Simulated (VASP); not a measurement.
Crystal: SiC4.

```
Si C
1.0
    -2.97263    2.97263    1.88005
     2.97263   -2.97263    1.88005
     2.97263    2.97263   -1.88005
Si C
1 4
Direct
  0.00000 0.00000 0.00000
  0.60000 0.80000 0.40000
  0.40000 0.20000 0.60000
  0.80000 0.40000 0.20000
  0.20000 0.60000 0.80000
```

- Program: VASP 6.6.1
- Task: relaxation of cell and atoms
- Functional: PBE
- Potentials or basis: VASP PAW PBE potentials, release 64 (Si, C)
- Cutoff: 800 eV
- k mesh: 6 × 6 × 6
- Occupations: gaussian, width 0.1 eV
- Spin: no spin polarisation

At the start: pressure -27.5 GPa; volume 13.29 Å³/atom.

How do energy, volume and symmetry change on relaxing?

Over 55 steps the energy falls by 2964.9 meV/atom and the volume is 9.72 Å³/atom (-26.9 %); space group I4/m (No. 87, to 0.1 Å) before, I4/mmm (No. 139, to 0.1 Å).

Step by step:
| step | energy change (eV) | largest force (eV/Å) | pressure (GPa) | volume (Å³) |
| --- | --- | --- | --- | --- |
| 1 | 0.0000 | 0.3510 | -27.51 | 66.45 |
| 3 | -3.5427 | 0.6100 | -1.22 | 40.08 |
| 5 | -3.6661 | 0.8461 | 1.04 | 39.31 |
| 7 | -3.2827 | 3.7195 | 53.22 | 36.07 |
| 9 | -4.2561 | 0.7533 | 23.24 | 37.08 |
| 11 | -4.3521 | 0.5223 | 15.94 | 37.77 |
| 13 | -4.2408 | 2.5927 | 20.24 | 40.54 |
| 15 | -4.5706 | 1.3058 | 10.90 | 40.05 |
| 17 | -4.8248 | 1.4145 | -6.61 | 44.94 |
| 19 | -5.5953 | 1.8178 | -15.70 | 46.92 |
| 21 | -5.4595 | 2.5422 | -36.94 | 56.47 |
| 23 | -6.7190 | 1.4169 | -32.78 | 51.38 |
| 25 | -7.4483 | 2.7199 | -36.87 | 50.66 |
| 27 | -8.7352 | 4.3432 | -38.19 | 47.74 |
| 29 | -10.7785 | 3.9320 | -13.48 | 41.00 |
| 31 | -11.5442 | 3.5681 | -11.21 | 40.95 |
| 33 | -13.0341 | 4.1528 | 31.51 | 38.71 |
| 35 | -14.4066 | 0.8508 | 19.50 | 40.82 |
| 37 | -14.6294 | 1.2142 | 8.44 | 42.60 |
| 39 | -14.7476 | 0.0811 | 0.58 | 44.55 |
| 41 | -14.7493 | 0.0454 | 0.71 | 44.59 |
| 43 | -14.7647 | 0.0478 | 2.88 | 44.94 |
| 45 | -14.7816 | 0.1486 | 5.76 | 45.41 |
| 47 | -14.7872 | 0.1734 | 5.76 | 45.68 |
| 49 | -14.7952 | 0.2703 | 5.87 | 46.75 |
| 51 | -14.8196 | 0.2178 | 1.97 | 47.88 |
| 53 | -14.8238 | 0.1882 | -0.35 | 48.61 |
| 55 | -14.8247 | 0.0021 | 0.11 | 48.59 |

Final structure:
```cif
data_structure
_symmetry_space_group_name_H-M 'P 1'
_symmetry_Int_Tables_number 1
_cell_length_a 4.0686
_cell_length_b 4.0686
_cell_length_c 4.0686
_cell_angle_alpha 118.594
_cell_angle_beta 118.594
_cell_angle_gamma 92.453
_cell_volume 48.59
loop_
_atom_site_label
_atom_site_type_symbol
_atom_site_fract_x
_atom_site_fract_y
_atom_site_fract_z
_atom_site_occupancy
Si1 Si 0.00000 0.00000 0.00000 1
C1 C 0.67721 0.67711 0.35432 1
C2 C 0.32279 0.32289 0.64568 1
C3 C 0.67711 0.32279 0.99990 1
C4 C 0.32289 0.67721 0.00010 1
```

Caveat: the volume moved by over 15 % at a fixed basis, so the end points are rough.

Run time: the PBE cell relaxation behind this (5 atoms in its input) took 11 min (wall time) on 8 MPI ranks of Intel Xeon Platinum 8488C (Sapphire Rapids). Launch command: `mpirun -np 8 vasp_std > vasp.out`. The host was shared, so the time is rough.
